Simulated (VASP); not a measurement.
# HfS2 in VASP: single point with PBE+D3(BJ)

Aim: the single point of HfS2 with PBE+D3(BJ).

Everything below comes from runs of VASP 6.6.1. Logs are shortened: lines on timing, memory, paths and dates and some standing lists are left out, and cuts for length are marked.

## 1. The cell of the first run

The cell holds a slab with vacuum, 3 atoms: a = 3.641 Å, b = 3.641 Å, c = 24.040 Å, α = 90.00°, β = 90.00°, γ = 120.00°.

## 2. Single point, PBE+D3(BJ)

The input, INCAR:

```
SYSTEM = HfS2
ALGO = Normal ; DIPOL = 0.5 0.5 0.624
EDIFF = 1E-6 ; ENCUT = 400
GGA = PE ; GGA_COMPAT = .FALSE.
IDIPOL = 3 ; ISIF = 2
ISMEAR = 0 ; IVDW = 12
LASPH = .TRUE. ; LCHARG = .FALSE.
LDIPOL = .TRUE. ; LREAL = .FALSE.
LWAVE = .FALSE. ; NBANDS = 18
NELM = 120 ; NELMDL = -8
PREC = Accurate ; SIGMA = 0.04
```

The input, KPOINTS:

```
k-points
0
G
  12 12 1
  0 0 0
```

The input, POSCAR:

```
HfS2
1.0
    3.6411310299      0.0000000000      0.0000000000
   -1.8205655149      3.1533119705      0.0000000000
    0.0000000000      0.0000000000     24.0400000000
S Hf
2 1
Direct
    0.0000000000      0.0000000000      0.5640004751
    0.3333333333      0.6666666667      0.6840462381
    0.6666666667      0.3333333333      0.6239873702
```

Potentials or basis: VASP PAW PBE potentials, release 64 (S, Hf_pv).

Started as:

```bash
cat potpaw_PBE.64/S/POTCAR potpaw_PBE.64/Hf_pv/POTCAR > POTCAR
mpirun -np 1 vasp_std > vasp.out
```

OUTCAR:

```text
SYSTEM = HfS2
   EDIFF = 1E-6
   ENCUT = 400
   GGA = PE
   ISIF = 2
   ISMEAR = 0
   IVDW = 12
   LASPH = .TRUE.
   LREAL = .FALSE.
   NELM = 120
   NELMDL = -8
   PREC = Accurate
 IVDW          = 12

 ion  position               nearest neighbor table
   1  0.000  0.000  0.564-   3 2.55   3 2.55   3 2.55
   2  0.333  0.667  0.684-   3 2.55   3 2.55   3 2.55
   3  0.667  0.333  0.624-   1 2.55   1 2.55   1 2.55   2 2.55   2 2.55   2 2.55

  LATTYP: Found a hexagonal cell.
 ALAT       =     3.6411310299
 C/A-ratio  =     6.6023441075

  Lattice vectors:

 A1 = (   3.6411310299,   0.0000000000,   0.0000000000)
 A2 = (  -1.8205655149,   3.1533119705,   0.0000000000)
 A3 = (   0.0000000000,   0.0000000000,  24.0400000000)

Analysis of symmetry for initial positions (statically):
=====================================================================
 Subroutine PRICEL returns:
 Original cell was already a primitive cell.

 Routine SETGRP: Setting up the symmetry group for a
 hexagonal supercell.

 Subroutine GETGRP returns: Found  6 space group operations
 (whereof  6 operations were pure point group operations)
 out of a pool of 24 trial point group operations.

The static configuration has the point symmetry C_3v.

Analysis of symmetry for dynamics (positions and initial velocities):
=====================================================================
 Subroutine PRICEL returns:
 Original cell was already a primitive cell.

 Routine SETGRP: Setting up the symmetry group for a
 hexagonal supercell.

 Subroutine GETGRP returns: Found  6 space group operations
 (whereof  6 operations were pure point group operations)
 out of a pool of 24 trial point group operations.

The dynamic configuration has the point symmetry C_3v.

 Subroutine INISYM returns: Found  6 space group operations
 (whereof  6 operations are pure point group operations),
 and found     1 'primitive' translations

----------------------------------------------------------------------------------------

                                     Primitive cell

  volume of cell :     276.0182

  direct lattice vectors                    reciprocal lattice vectors
     3.641131030  0.000000000  0.000000000     0.274639938  0.158563442  0.000000000
    -1.820565515  3.153311970  0.000000000     0.000000000  0.317126884  0.000000000
     0.000000000  0.000000000 24.040000000     0.000000000  0.000000000  0.041597338

  length of vectors
     3.641131030  3.641131030 24.040000000     0.317126884  0.317126884  0.041597338

  position of ions in fractional coordinates (direct lattice)
[... 84 lines left out ...]
   TEBEG  =    0.0;   TEEND  =   0.0 temperature during run
   PSTRESS=    0.0 pullay stress
   NELECT =      22.0000    total number of electrons
   NUPDOWN=      -1.0000    fix difference up-down
   EMIN   =  10.00;   EMAX   =-10.00  energy-range for DOS
   EFERMI =   0.00;   METHOD = LEGACY
   ISMEAR =     0;   SIGMA  =   0.04  broadening in eV -4-tet -1-fermi 0-gaus
   EFERMI_NEDOS =   21; number of points for ismear=-14 and -15
   IALGO  =     38    algorithm
   IMIX   =      4    mixing-type and parameters
     AMIX     =   0.40;   BMIX     =  1.00
     AMIX_MAG =   1.60;   BMIX_MAG =  1.00
  volume/ion in A,a.u.               =      92.01       620.89
  Fermi-wavevector in a.u.,A,eV,Ry     =   0.704536  1.331380  6.753536  0.496371
  Thomas-Fermi vector in A             =   1.789804
   LORBIT       =      0    0 simple, 1 ext, 2 COOP (PROOUT), +10 PAW based schemes
   GGA     = PE    functional components
   LHFCALC =     F    Hartree Fock is set to
   AEXX    =    0.0000 exact exchange contribution
   IVDW    =    12    specifies the selected vdW correction
   LEPSILON=     F    determine dielectric tensor
   LRPA    =     F    only Hartree local field effects (RPA)
 non-spin polarized calculation
 Gauss-broadening in eV      SIGMA  =   0.04
  energy-cutoff  :      400.00
  volume of cell :      276.02
 maximum number of plane-waves:      5070
 NGX is ok and might be reduce to    24
   NGX = 11   NGY = 11   NGZ = 79

 dipolmoment           0.000000      0.000000     -0.000002 electrons x Angstroem

 number of electron      22.0000004 magnetization

 dipolmoment           0.000000      0.000000      0.000362 electrons x Angstroem

 Free energy of the ion-electron system (eV)
  ---------------------------------------------------
  ext. energy  EPLUGINS =         0.00000000
  ---------------------------------------------------
  free energy    TOTEN  =       -22.92260506 eV

  energy without entropy =      -22.92260506  energy(sigma->0) =      -22.92260506

 E-fermi :  -3.8826     XC(G=0):  -2.7555

 val. band max:       -4.0780367506   @ k =   0.0000   0.0000   0.0000
 cond. band min:      -2.7683935718   @ k =   0.5000   0.0000   0.0000
 fundamental gap:      1.3096431788
 Fermi energy:        -3.8826244520

 k-point     1 :       0.0000    0.0000    0.0000
  band No.  band energies     occupation
      1     -34.7321      2.00000
      2     -34.6210      2.00000
      3     -34.6210      2.00000
      4     -16.8613      2.00000
      5     -15.4676      2.00000
      6      -8.0958      2.00000
[... 376 lines left out ...]
      5     -15.4160      2.00000
      6      -7.7750      2.00000
[... 10 lines left out ...]
     17       3.9087      0.00000
     18       5.0715      0.00000

------------------------ aborting loop because EDIFF is reached ----------------------------------------

 vacuum level on the upper side and lower side of the slab       (xc-potential included)        -0.067        -0.069

 Edisp (eV)   -0.67785

 E8    (eV) :    -0.3111

  FORCE on cell =-STRESS in cart. coord.  units (eV):
  Direction    XX          YY          ZZ          XY          YZ          ZX
  --------------------------------------------------------------------------------------
  -------------------------------------------------------------------------------------
  Total      -0.65684    -0.65684    -0.13511    -0.00000     0.00000     0.00000
  in kB      -3.81272    -3.81272    -0.78427    -0.00000     0.00000     0.00000
  external pressure =       -2.80 kB  Pullay stress =        0.00 kB

 VOLUME and BASIS-vectors are now :
 -----------------------------------------------------------------------------
  energy-cutoff  :      400.00
  volume of cell :      276.02
      direct lattice vectors                 reciprocal lattice vectors
     3.641131030  0.000000000  0.000000000     0.274639938  0.158563442  0.000000000
    -1.820565515  3.153311970  0.000000000     0.000000000  0.317126884  0.000000000
     0.000000000  0.000000000 24.040000000     0.000000000  0.000000000  0.041597338

 POSITION                                       TOTAL-FORCE (eV/Angst)
 -----------------------------------------------------------------------------------
      0.00000      0.00000     13.55857        -0.000000      0.000000      0.029928
     -0.00000      2.10221     16.44447         0.000000      0.000000     -0.044616
      1.82057      1.05110     15.00066        -0.000000     -0.000000      0.014688
 -----------------------------------------------------------------------------------
    total drift:                                0.000000     -0.000000     -0.000200

  FREE ENERGIE OF THE ION-ELECTRON SYSTEM (eV)
  ---------------------------------------------------
  free  energy   TOTEN  =       -23.6004509984 eV

  energy  without entropy=      -23.6004509984  energy(sigma->0) =      -23.60045100

 vacuum level on the upper side and lower side of the slab         2.229         2.224
```

Run time: 65 s. Hardware: 1 thread of Intel Xeon 8481C, shared host; peak memory 0.29 GiB.

What came out:

```yaml
Free_energy: -23.6005 eV
Largest_force: 0.045 eV/Å
Band_gap_on_the_k_mesh: 1.31 eV (least direct gap 2.09 eV)
Dispersion_energy_per_atom: -0.226 eV
```

Forces on the atoms (eV/Å):
```
S    0.000  0.000  0.030
S    0.000  0.000 -0.045
Hf   0.000  0.000  0.015
```

Caveat: spin-orbit coupling is left out, which moves the levels of the heavy elements.
